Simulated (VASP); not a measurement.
The system is Si2Bi2Se.

```
Si Bi Se
1.0
     4.09995    0.00000    0.00000
    -2.04997    3.55066    0.00000
     0.00000    0.00000    9.17174
Si Bi Se
2 2 1
Direct
  0.33333 0.66667 0.00000
  0.66667 0.33333 0.00000
  0.00000 0.00000 0.15276
  0.00000 0.00000 0.84724
  0.00000 0.00000 0.50000
```

The cell was generated, and may not be a known phase.

```yaml
Program: VASP 6.6.1
Task: relaxation of cell and atoms
Functional: PBE
Potentials_or_basis: VASP PAW PBE potentials, release 64 (Si, Bi_d, Se)
Cutoff: 500 eV
k_mesh: 3 × 3 × 2
Occupations: gaussian, width 0.15 eV
Spin: no spin polarisation
```

At the start: pressure 17.9 GPa; volume 26.70 Å³/atom.

Q: Where does the relaxation end?

A: Over 17 steps the energy falls by 934.9 meV/atom and the volume is 29.22 Å³/atom (+9.4 %); space group P6/mmm (No. 191, to 0.1 Å) before and after.

Step by step:
```tsv
step	energy change (eV)	largest force (eV/Å)	pressure (GPa)	volume (Å³)
1	0.0000	8.1462	17.91	133.52
2	-2.6226	0.6702	-6.90	199.87
3	-3.2932	1.7174	-3.29	171.41
4	-3.2937	1.7735	-3.10	170.59
5	-3.9097	1.7930	-2.10	160.06
6	-3.0503	3.8286	13.65	130.41
7	-4.1174	1.8603	-0.70	153.40
8	-4.3526	0.8081	3.43	141.68
9	-4.3696	1.2256	2.05	144.49
10	-4.3713	1.1071	2.48	143.56
11	-4.5200	0.9126	1.26	147.07
12	-4.5436	0.3584	1.36	146.19
13	-4.6273	0.1673	-2.03	153.25
14	-4.6517	0.0208	-1.06	150.85
15	-4.6740	0.0863	-0.17	146.82
16	-4.6741	0.0912	-0.11	146.55
17	-4.6746	0.0014	0.09	146.08
```

Final structure:
```xyz
5
Lattice="4.2211 0.0000 0.0000 -2.1106 3.6556 0.0000 0.0000 0.0000 9.4667" Properties=species:S:1:pos:R:3 pbc="T T T"
Si    0.0000    2.4371    0.0000
Si    2.1106    1.2185    0.0000
Bi    0.0000    0.0000    2.0838
Bi   -2.1106    3.6556    7.3829
Se    0.0000    0.0000    4.7334
```

Caveat: the k points lie up to 0.57 Å⁻¹ apart in the final cell, too coarse for converged energies and pressures of a metal.

Timing: the PBE cell relaxation behind this (5 atoms in its input) took 6.1 min on one MPI rank of Intel Xeon 8481C. Command: `mpirun -np 1 vasp_std > vasp.out`. The host was shared with other jobs, which can slow a run.
